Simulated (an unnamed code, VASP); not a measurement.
One calculation of Zr2NbN3, two programs

```
Zr Nb N
1.0
     5.40959    0.00000    0.00000
    -2.70479    4.68484    0.00000
     0.00000    0.00000    3.06055
Zr Nb N
2 1 3
Direct
  0.33333 0.66667 0.00000
  0.66667 0.33333 0.00000
  0.00000 0.00000 0.50000
  0.50000 0.00000 0.50000
  0.00000 0.50000 0.50000
  0.50000 0.50000 0.50000
```

Alike in both runs: functional PBE; k mesh 12 × 12 × 12; occupations gaussian, width 0.1 eV; no spin polarisation.

The unnamed code relaxed the structure, and its values are those at the end. VASP's run is a single point on that final structure, the one shown.

|  | VASP | unnamed code |
| --- | --- | --- |
| version | VASP 6.6.1 | unnamed code |
| potentials or method | VASP PAW PBE potentials, release 64 (Zr_sv, Nb_sv, N) | scalar-relativistic, plane waves, PAW |
| plane-wave cutoff (eV) | 520 | 420 |
| valence electrons in the cell | 52 | 52 |

```csv
,VASP,unnamed code,unnamed code less VASP
gap on the k mesh at the Fermi level (eV),none,none,-
pressure (GPa),0.1,0.0,-0.14
```

A gap of «none» marks a metal or a gap that the smearing closes. With one functional, cell and mesh, what is left measures potentials, basis and numerics.

Cost of the runs:

|  | unnamed code | VASP |
| --- | --- | --- |
| wall time | 124 s | not given |
| run on | 1 thread | 1 core |
| processor | Intel Xeon Platinum 8175M (Skylake/Cascade Lake) | Intel Xeon 6975P-C (Granite Rapids) |
| launch command | `dft run input.yaml --threads 1 --pin off --max-ram 2560MiB --backend cpu --events-out ev --progress --plain --runs-dir out` | `mpirun -np 1 vasp_std > vasp.out` |

Each time is that of a single run on a shared host, so it is rough. The unnamed code's time covers its whole relaxation, of 4 steps. The unnamed code was a development build.
